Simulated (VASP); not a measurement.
# BP (F-43m) in VASP: notebook

Runs on BP. Level: PBE. Tasks: vibrations by perturbation theory.

Everything below comes from runs of VASP 6.6.1. Logs are shortened: lines on timing, memory, paths and dates and some standing lists are left out, and cuts for length are marked.

### 1 The cell of the first run

The structure is cubic, space group F-43m (No. 216). Conventional cell: a = 4.548 Å, b = 4.548 Å, c = 4.548 Å, α = 90.00°, β = 90.00°, γ = 90.00°. B (site symmetry -43m) has 4 P at 1.97 Å within 2.6 Å. Within 2.6 Å of P (site symmetry -43m) lie 4 B at 1.97 Å.

### 2 Vibrations by perturbation theory, PBE

The input, INCAR:

```
PREC = Accurate ; ENCUT = 500
EDIFF = 1E-8 ; ISMEAR = 0
SIGMA = 0.01 ; LREAL = False
LASPH = True ; NELM = 120
ALGO = Normal ; ISIF = 2
LWAVE = False ; LCHARG = True
GGA = PE ; NBANDS = 11
IBRION = 8 ; NSW = 1
LEPSILON = True ; GGA_COMPAT = False
```

The input, KPOINTS:

```
Automatic mesh
0
Gamma
  12 12 12
```

The input, POSCAR:

```
BP
1.0
    0.0000000000      2.2741853201      2.2741853201
    2.2741853201      0.0000000000      2.2741853201
    2.2741853201      2.2741853201      0.0000000000
B P
1 1
Direct
    0.0000000000      0.0000000000      0.0000000000
    0.2500000000      0.2500000000      0.2500000000
```

Potentials or basis: VASP PAW PBE potentials, release 64 (B, P).

Launch:

```sh
> cat potpaw_PBE.64/B/POTCAR potpaw_PBE.64/P/POTCAR > POTCAR
> mpirun -np 1 vasp_std > vasp.out
```

OUTCAR:

```text
PREC = Accurate
   ENCUT = 500
   EDIFF = 1E-8
   ISMEAR = 0
   LREAL = False
   LASPH = True
   NELM = 120
   ISIF = 2
   GGA = PE
   IBRION = 8
   NSW = 1
   LEPSILON = True

 ion  position               nearest neighbor table
   1  0.000  0.000  0.000-   2 1.97   2 1.97   2 1.97   2 1.97
   2  0.250  0.250  0.250-   1 1.97   1 1.97   1 1.97   1 1.97

  LATTYP: Found a face centered cubic cell.
 ALAT       =     4.5483706402

  Lattice vectors:

 A1 = (   0.0000000000,   2.2741853201,   2.2741853201)
 A2 = (   2.2741853201,   0.0000000000,   2.2741853201)
 A3 = (   2.2741853201,   2.2741853201,   0.0000000000)

Analysis of symmetry for initial positions (statically):
=====================================================================
 Subroutine PRICEL returns:
 Original cell was already a primitive cell.

 Routine SETGRP: Setting up the symmetry group for a
 face centered cubic supercell.

 Subroutine GETGRP returns: Found 24 space group operations
 (whereof 24 operations were pure point group operations)
 out of a pool of 48 trial point group operations.

The static configuration has the point symmetry T_d .

Analysis of symmetry for dynamics (positions and initial velocities):
=====================================================================
 Subroutine PRICEL returns:
 Original cell was already a primitive cell.

 Routine SETGRP: Setting up the symmetry group for a
 face centered cubic supercell.

 Subroutine GETGRP returns: Found 24 space group operations
 (whereof 24 operations were pure point group operations)
 out of a pool of 48 trial point group operations.

The dynamic configuration has the point symmetry T_d .

 Subroutine INISYM returns: Found 24 space group operations
 (whereof 24 operations are pure point group operations),
 and found     1 'primitive' translations

----------------------------------------------------------------------------------------

                                     Primitive cell

[... 567 lines left out ...]
 ------------------------------------------------------
           9.212923     0.000000    -0.000000
           0.000000     9.212923     0.000000
          -0.000000     0.000000     9.212923
 ------------------------------------------------------

 PIEZOELECTRIC TENSOR (including local field effects)  for field in x, y, z        (e  Angst)
          XX          YY          ZZ          XY          YZ          ZX
  --------------------------------------------------------------------------------
  x     0.00000     0.00000    -0.00000     0.00000     0.14913     0.00000
  y     0.00000     0.00000    -0.00000     0.00000     0.00000     0.14913
  z    -0.00000     0.00000     0.00000     0.14913     0.00000     0.00000

 PIEZOELECTRIC TENSOR (including local field effects)  for field in x, y, z        (C/m^2)
          XX          YY          ZZ          XY          YZ          ZX
  --------------------------------------------------------------------------------
  x     0.00000     0.00000    -0.00000     0.00000     0.10157     0.00000
  y     0.00000     0.00000    -0.00000     0.00000     0.00000     0.10157
  z    -0.00000     0.00000     0.00000     0.10157     0.00000     0.00000

 BORN EFFECTIVE CHARGES (including local field effects) (in |e|, cummulative output)
 ---------------------------------------------------------------------------------
 ion    1
    1    -0.47520     0.00000     0.00000
    2     0.00000    -0.47520     0.00000
    3    -0.00000     0.00000    -0.47520
 ion    2
    1     0.47520     0.00000     0.00000
    2     0.00000     0.47520    -0.00000
    3     0.00000    -0.00000     0.47520

 INTERNAL STRAIN TENSOR FOR ION    2 for displacements in x,y,z  (eV/Angst):
          X           Y           Z          XY          YZ          ZX
  --------------------------------------------------------------------------------
  x     0.00000     0.00000     0.00000     0.00000    -6.50325     0.00000
  y    -0.00000     0.00000    -0.00000     0.00000     0.00000    -6.50325
  z     0.00000     0.00000     0.00000    -6.50325     0.00000     0.00000

 SECOND DERIVATIVES (NOT SYMMETRIZED)
 ------------------------------------
               1X          1Y          1Z          2X          2Y          2Z
  1X   -18.781572    0.000000    0.000000   18.781572    0.000000    0.000000
  1Y     0.000000  -18.781572    0.000000    0.000000   18.781572    0.000000
  1Z     0.000000    0.000000  -18.781572    0.000000    0.000000   18.781572
  2X    18.784512    0.000000    0.000000  -18.784512    0.000000    0.000000
  2Y     0.000000   18.784512    0.000000    0.000000  -18.784512    0.000000
  2Z     0.000000    0.000000   18.784512    0.000000    0.000000  -18.784512

 Eigenvectors and eigenvalues of the dynamical matrix
 ----------------------------------------------------

   1 f  =   23.933384 THz   150.377887 2PiTHz  798.331761 cm-1    98.980479 meV
             X         Y         Z           dx          dy          dz
      0.000000  0.000000  0.000000     0.860953   -0.000000    0.000000
      1.137093  1.137093  1.137093    -0.508684    0.000000    0.000000
[... 21 lines left out ...]
   6 f/i=    0.000820 THz     0.005154 2PiTHz    0.027364 cm-1     0.003393 meV
             X         Y         Z           dx          dy          dz
      0.000000  0.000000  0.000000     0.436774   -0.260744    0.000000
      1.137093  1.137093  1.137093     0.739246   -0.441313    0.000000

--------------------------------------------------------------------------------------------------------

 MACROSCOPIC STATIC DIELECTRIC TENSOR IONIC CONTRIBUTION
 ------------------------------------------------------
           0.092478     0.000000     0.000000
           0.000000     0.092478    -0.000000
           0.000000    -0.000000     0.092478
 ------------------------------------------------------

 ELASTIC MODULI CONTR FROM IONIC RELAXATION (kBar)
 Direction    XX          YY          ZZ          XY          YZ          ZX
 --------------------------------------------------------------------------------
 XX          -0.0000     -0.0000     -0.0000      0.0000      0.0000     -0.0000
 YY          -0.0000     -0.0000     -0.0000      0.0000      0.0000      0.0000
 ZZ          -0.0000     -0.0000     -0.0000      0.0000      0.0000     -0.0000
 XY           0.0000      0.0000      0.0000   -163.0479      0.0000      0.0000
 YZ           0.0000      0.0000      0.0000      0.0000   -163.0479      0.0000
 ZX          -0.0000      0.0000     -0.0000      0.0000      0.0000   -163.0479
 --------------------------------------------------------------------------------

 PIEZOELECTRIC TENSOR IONIC CONTR  for field in x, y, z        (C/m^2)
          XX          YY          ZZ          XY          YZ          ZX
  --------------------------------------------------------------------------------
  x     0.00000     0.00000     0.00000     0.00000    -0.11554     0.00000
  y    -0.00000     0.00000    -0.00000     0.00000     0.00000    -0.11554
  z     0.00000     0.00000     0.00000    -0.11554    -0.00000     0.00000
```

stdout:

```text
POSCAR found type information on POSCAR B P
 POSCAR found :  2 types and       2 ions
 scaLAPACK will be used
 LDA part: xc-table for (Slater+PW92), standard interpolation
 POSCAR, INCAR and KPOINTS ok, starting setup
 FFT: planning ... GRIDC
 FFT: planning ... GRID_SOFT
 FFT: planning ... GRID
 WAVECAR not read
 entering main loop
[... 23 lines left out ...]
  Direction:   3
 dielectric tensor                  component  3 :     1.383     2.016     9.213
 Linear response DOF=           2
 Linear response progress:
 first order change of Fermi-energy   0.10110E-03
 force on displaced ion       1 direction 1 : -18.782   0.000   0.000
 Born effective charge ion    1 direction 1 :  -0.475   0.000   0.000
 Linear response progress:
 first order change of Fermi-energy   0.10618E-03
 force on displaced ion       2 direction 1 : -18.785  -0.000  -0.000
 Born effective charge ion    2 direction 1 :   0.472   0.000   0.000
 Born effective charges drift removed
 Linear response finished
```

Run time: 4.4 min. Hardware: 1 thread of Intel Xeon 8481C, shared host; peak memory 0.28 GiB.

Results:

| Quantity | Value |
| --- | --- |
| Electronic dielectric tensor (diagonal) | 9.21 |
| Born charges (mean of the diagonal) | B -0.48; P +0.48 e |
| Highest phonon frequency at Γ, LO-TO splitting left out | 798 cm⁻¹ |

Phonon frequencies in cm⁻¹ (negative: imaginary):
```tsv
q point	frequencies
(0.000, 0.000, 0.000)	0 0 0 798 798 798
```

Electronic dielectric tensor:
```
9.21 0.00 0.00
0.00 9.21 0.00
0.00 0.00 9.21
```

Born effective charge tensors (e):
atom 1, B
```
-0.48  0.00  0.00
 0.00 -0.48  0.00
 0.00  0.00 -0.48
```
atom 2, P
```
0.48 0.00 0.00
0.00 0.48 0.00
0.00 0.00 0.48
```

### 3 Vibrations by perturbation theory, PBE

The input, INCAR:

```
SYSTEM = BP
PREC = Accurate
ENCUT = 500
EDIFF = 1E-8
ISMEAR = 0
SIGMA = 0.01
LREAL = .FALSE.
LASPH = .TRUE.
NELM = 120
ALGO = Normal
ISIF = 2
LWAVE = .FALSE.
LCHARG = .FALSE.
GGA = PE
IBRION = 8
NSW = 1
LEPSILON = .TRUE.
GGA_COMPAT = .FALSE.
```

The input, KPOINTS:

```
regular mesh
0
G
  10 10 10
  0 0 0
```

The input, POSCAR:

```
BP
1.0
    0.0000000000      2.2741519252      2.2741519252
    2.2741519252      0.0000000000      2.2741519252
    2.2741519252      2.2741519252      0.0000000000
B P
1 1
Direct
    0.0000000000      0.0000000000      0.0000000000
    0.2500000000      0.2500000000      0.2500000000
```

Potentials or basis: VASP PAW PBE potentials, release 64 (B, P).

Launch:

```sh
> cat potpaw_PBE.64/B/POTCAR potpaw_PBE.64/P/POTCAR > POTCAR
> mpirun -np 1 vasp_std > vasp.out
```

OUTCAR:

```text
SYSTEM = BP
   PREC = Accurate
   ENCUT = 500
   EDIFF = 1E-8
   ISMEAR = 0
   LREAL = .FALSE.
   LASPH = .TRUE.
   NELM = 120
   ISIF = 2
   GGA = PE
   IBRION = 8
   NSW = 1
   LEPSILON = .TRUE.

 ion  position               nearest neighbor table
   1  0.000  0.000  0.000-   2 1.97   2 1.97   2 1.97   2 1.97
   2  0.250  0.250  0.250-   1 1.97   1 1.97   1 1.97   1 1.97

  LATTYP: Found a face centered cubic cell.
 ALAT       =     4.5483038504

  Lattice vectors:

 A1 = (   0.0000000000,   2.2741519252,   2.2741519252)
 A2 = (   2.2741519252,   0.0000000000,   2.2741519252)
 A3 = (   2.2741519252,   2.2741519252,   0.0000000000)

Analysis of symmetry for initial positions (statically):
[... 566 lines left out ...]
  z    -0.00000    -0.00000     0.00000    -6.48687     0.00000     0.00000

 SECOND DERIVATIVES (NOT SYMMETRIZED)
 ------------------------------------
               1X          1Y          1Z          2X          2Y          2Z
  1X   -18.788255    0.000000    0.000000   18.788255    0.000000    0.000000
  1Y     0.000000  -18.788255    0.000000    0.000000   18.788255    0.000000
  1Z     0.000000    0.000000  -18.788255    0.000000    0.000000   18.788255
  2X    18.791633    0.000000    0.000000  -18.791633    0.000000    0.000000
  2Y     0.000000   18.791633    0.000000    0.000000  -18.791633    0.000000
  2Z     0.000000    0.000000   18.791633    0.000000    0.000000  -18.791633

 Eigenvectors and eigenvalues of the dynamical matrix
 ----------------------------------------------------

   1 f  =   23.937714 THz   150.405091 2PiTHz  798.476181 cm-1    98.998385 meV
             X         Y         Z           dx          dy          dz
      0.000000  0.000000  0.000000    -0.860951    0.000000    0.000000
      1.137076  1.137076  1.137076     0.508688    0.000000    0.000000
[... 21 lines left out ...]
   6 f/i=    0.000942 THz     0.005921 2PiTHz    0.031436 cm-1     0.003898 meV
             X         Y         Z           dx          dy          dz
      0.000000  0.000000  0.000000     0.000000   -0.508688    0.000000
      1.137076  1.137076  1.137076     0.000000   -0.860951    0.000000

--------------------------------------------------------------------------------------------------------

 MACROSCOPIC STATIC DIELECTRIC TENSOR IONIC CONTRIBUTION
 ------------------------------------------------------
           0.092167     0.000000     0.000000
           0.000000     0.092167    -0.000000
           0.000000    -0.000000     0.092167
 ------------------------------------------------------

 ELASTIC MODULI CONTR FROM IONIC RELAXATION (kBar)
 Direction    XX          YY          ZZ          XY          YZ          ZX
 --------------------------------------------------------------------------------
 XX          -0.0000      0.0000      0.0000     -0.0000      0.0000      0.0000
 YY           0.0000     -0.0000      0.0000     -0.0000     -0.0000     -0.0000
 ZZ           0.0000      0.0000     -0.0000     -0.0000     -0.0000      0.0000
 XY          -0.0000     -0.0000     -0.0000   -162.3960     -0.0000      0.0000
 YZ           0.0000     -0.0000     -0.0000     -0.0000   -162.3960     -0.0000
 ZX           0.0000     -0.0000      0.0000      0.0000     -0.0000   -162.3960
 --------------------------------------------------------------------------------

 PIEZOELECTRIC TENSOR IONIC CONTR  for field in x, y, z        (C/m^2)
          XX          YY          ZZ          XY          YZ          ZX
  --------------------------------------------------------------------------------
  x     0.00000    -0.00000    -0.00000    -0.00000    -0.11512    -0.00000
  y     0.00000    -0.00000     0.00000     0.00000    -0.00000    -0.11512
  z    -0.00000    -0.00000    -0.00000    -0.11512    -0.00000     0.00000
```

OSZICAR:

```text
N       E                     dE             d eps       ncg     rms          rms(c)
DAV:   1     0.932160564540E+01    0.93216E+01   -0.40287E+03   760   0.872E+02
[... 156 lines left out ...]
RMM:   5    -0.410262378960E-01    0.45616E-04   -0.32959E-05  4602   0.831E-03    0.431E-03
RMM:   6    -0.410150523399E-01    0.11186E-04   -0.63419E-06  4539   0.145E-03    0.245E-03
RMM:   7    -0.410138700074E-01    0.11823E-05   -0.46397E-07  4507   0.101E-03    0.120E-04
RMM:   8    -0.410125608614E-01    0.13091E-05   -0.34953E-07  4646   0.194E-04    0.538E-05
RMM:   9    -0.410124506245E-01    0.11024E-06   -0.11455E-07  4759   0.619E-05    0.112E-05
RMM:  10    -0.410125031778E-01   -0.52553E-07   -0.39178E-08  4787   0.177E-05    0.147E-05
RMM:  11    -0.410124989349E-01    0.42429E-08   -0.10415E-08  4364   0.549E-06    0.553E-07
 Linear response finished
```

Wall time 2.4 min (1 thread of Intel Xeon 8481C, shared host); peak memory 0.21 GiB.

Results:

```
Electronic dielectric tensor (diagonal)                 : 9.27
Born charges (mean of the diagonal)                     : B -0.47; P +0.47 e
Highest phonon frequency at Γ, LO-TO splitting left out : 798 cm⁻¹
```

Phonon frequencies in cm⁻¹ (negative: imaginary):
```
              q point        frequencies
(0.000, 0.000, 0.000)  0 0 0 798 798 798
```

Electronic dielectric tensor:
```
9.27 0.00 0.00
0.00 9.27 0.00
0.00 0.00 9.27
```

Born effective charge tensors (e):
atom 1, B
```
-0.47  0.00  0.00
 0.00 -0.47  0.00
 0.00  0.00 -0.47
```
atom 2, P
```
0.47 0.00 0.00
0.00 0.47 0.00
0.00 0.00 0.47
```

### 4 Vibrations by perturbation theory, PBE

The input, INCAR:

```
SYSTEM = BP
PREC = Accurate ; ENCUT = 500
EDIFF = 1E-8 ; ISMEAR = 0
SIGMA = 0.01 ; LREAL = .False.
LASPH = .True. ; NELM = 120
ALGO = Normal ; ISIF = 2
LWAVE = .False. ; LCHARG = .False.
GGA = PE ; IBRION = 8
NSW = 1 ; GGA_COMPAT = .False.
```

The input, KPOINTS:

```
regular mesh
0
Gamma
  10 10 10
  0 0 0
```

The input, POSCAR:

```
BP
1.0
    0.0000000000      2.2741519222      2.2741519222
    2.2741519222      0.0000000000      2.2741519222
    2.2741519222      2.2741519222      0.0000000000
B P
1 1
Direct
    0.0000000000      0.0000000000      0.0000000000
    0.2500000000      0.2500000000      0.2500000000
```

Potentials or basis: VASP PAW PBE potentials, release 64 (B, P).

Launch:

```sh
> cat potpaw_PBE.64/B/POTCAR potpaw_PBE.64/P/POTCAR > POTCAR
> mpirun -np 1 vasp_std > vasp.out
```

OUTCAR:

```text
SYSTEM = BP
   PREC = Accurate
   ENCUT = 500
   EDIFF = 1E-8
   ISMEAR = 0
   LREAL = .False.
   LASPH = .True.
   NELM = 120
   ISIF = 2
   GGA = PE
   IBRION = 8
   NSW = 1

 ion  position               nearest neighbor table
   1  0.000  0.000  0.000-   2 1.97   2 1.97   2 1.97   2 1.97
   2  0.250  0.250  0.250-   1 1.97   1 1.97   1 1.97   1 1.97

  LATTYP: Found a face centered cubic cell.
 ALAT       =     4.5483038444

  Lattice vectors:

 A1 = (   0.0000000000,   2.2741519222,   2.2741519222)
 A2 = (   2.2741519222,   0.0000000000,   2.2741519222)
 A3 = (   2.2741519222,   2.2741519222,   0.0000000000)

Analysis of symmetry for initial positions (statically):
=====================================================================
 Subroutine PRICEL returns:
 Original cell was already a primitive cell.

[... 494 lines left out ...]

 INTERNAL STRAIN TENSOR  FOR ION    2  DIRECTION 1   (eV/Angst):
 -----------------------------------------------------------------------------
     0.00556  0.00000  0.00000
     0.00000  0.00006 -6.48688
     0.00000 -6.48688  0.00006

 INTERNAL STRAIN TENSOR FOR ION    2 for displacements in x,y,z  (eV/Angst):
          X           Y           Z          XY          YZ          ZX
  --------------------------------------------------------------------------------
  x     0.00000     0.00000     0.00000     0.00000    -6.48688     0.00000
  y     0.00000    -0.00000     0.00000     0.00000     0.00000    -6.48688
  z     0.00000     0.00000     0.00000    -6.48688     0.00000     0.00000

 SECOND DERIVATIVES (NOT SYMMETRIZED)
 ------------------------------------
               1X          1Y          1Z          2X          2Y          2Z
  1X   -18.788181    0.000000    0.000000   18.788181    0.000000    0.000000
  1Y     0.000000  -18.788181    0.000000    0.000000   18.788181    0.000000
  1Z     0.000000    0.000000  -18.788181    0.000000    0.000000   18.788181
  2X    18.791557    0.000000    0.000000  -18.791557    0.000000    0.000000
  2Y     0.000000   18.791557    0.000000    0.000000  -18.791557    0.000000
  2Z     0.000000    0.000000   18.791557    0.000000    0.000000  -18.791557

 Eigenvectors and eigenvalues of the dynamical matrix
 ----------------------------------------------------

   1 f  =   23.937666 THz   150.404793 2PiTHz  798.474598 cm-1    98.998188 meV
             X         Y         Z           dx          dy          dz
      0.000000  0.000000  0.000000    -0.860951    0.000000    0.000000
      1.137076  1.137076  1.137076     0.508688    0.000000    0.000000
[... 21 lines left out ...]
   6 f/i=    0.000942 THz     0.005918 2PiTHz    0.031416 cm-1     0.003895 meV
             X         Y         Z           dx          dy          dz
      0.000000  0.000000  0.000000     0.000000    0.000000   -0.508688
      1.137076  1.137076  1.137076     0.000000    0.000000   -0.860951

--------------------------------------------------------------------------------------------------------

 ELASTIC MODULI CONTR FROM IONIC RELAXATION (kBar)
 Direction    XX          YY          ZZ          XY          YZ          ZX
 --------------------------------------------------------------------------------
 XX          -0.0000      0.0000      0.0000      0.0000      0.0000      0.0000
 YY           0.0000     -0.0000      0.0000      0.0000      0.0000     -0.0000
 ZZ           0.0000      0.0000     -0.0000      0.0000      0.0000      0.0000
 XY           0.0000      0.0000      0.0000   -162.3975      0.0000      0.0000
 YZ           0.0000      0.0000      0.0000      0.0000   -162.3975      0.0000
 ZX           0.0000     -0.0000      0.0000      0.0000      0.0000   -162.3975
 --------------------------------------------------------------------------------
```

Wall time 54 s (1 thread of Intel Xeon 8481C, shared host); peak memory 0.2 GiB.

Results:

| Property | Result |
| --- | --- |
| Highest phonon frequency at Γ, LO-TO splitting left out | 798 cm⁻¹ |

Phonon frequencies in cm⁻¹ (negative: imaginary):
| q point | frequencies |
| --- | --- |
| (0.000, 0.000, 0.000) | 0 0 0 798 798 798 |
